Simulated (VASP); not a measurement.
**Au: single point with r2SCAN**

The system is Au.

```
Au
1.0
     1.38250   -2.50376    0.00000
     1.38250    2.50376    0.00000
     0.00000    0.00000    4.79328
Au
2
Direct
  0.33467 0.66533 0.25000
  0.66533 0.33467 0.75000
```

| Item | Value |
| --- | --- |
| Program | VASP 6.6.1 |
| Task | single point |
| Functional | r2SCAN |
| Potentials or basis | VASP PAW PBE potentials, release 64 (Au_sv_GW) |
| Cutoff | 590 eV |
| k mesh | 11 × 11 × 6 |
| Occupations | fermi-dirac, width 0.05 eV |
| Spin | no spin polarisation |
| Dipole correction | no |
| Further INCAR settings | ALGO = Normal; EDIFF = 1e-06; NBANDS = 26 |

```json
{"Pressure": "10.6 GPa", "Largest force": "0.039 eV/Å", "Band gap on the k mesh": "zero (bands 19 and 20 overlap by 7.00 eV)"}
```

Forces on the atoms (eV/Å):
```
Au   0.000 -0.039  0.000
Au   0.000  0.039  0.000
```

Stress tensor (GPa, compression positive):
```
14.54  0.00  0.00
 0.00  8.79  0.00
 0.00  0.00  8.60
```

Levels at points of the mesh, in eV from the Fermi level:
```tsv
k point	band 16	band 17	band 18	band 19	band 20	band 21	band 22	band 23
(0.00, 0.00, 0.00)	-3.97	-3.77	-2.49	-2.40	-1.12	2.80	15.34	16.33
(0.00, 0.00, 0.50)	-4.73	-3.02	-3.02	-2.85	-2.85	11.17	11.17	15.65
```

Run time: 15 min on 1 thread of AMD EPYC 7R43 64-Core Processor (Zen 3) (shared host), peak memory 0.23 GiB.

Caveat: the stress differs along the axes, from 9 to 15 GPa; the PAW data sets were made with another functional, which shifts forces and pressure a little; spin-orbit coupling is left out, which moves the levels of the heavy elements.
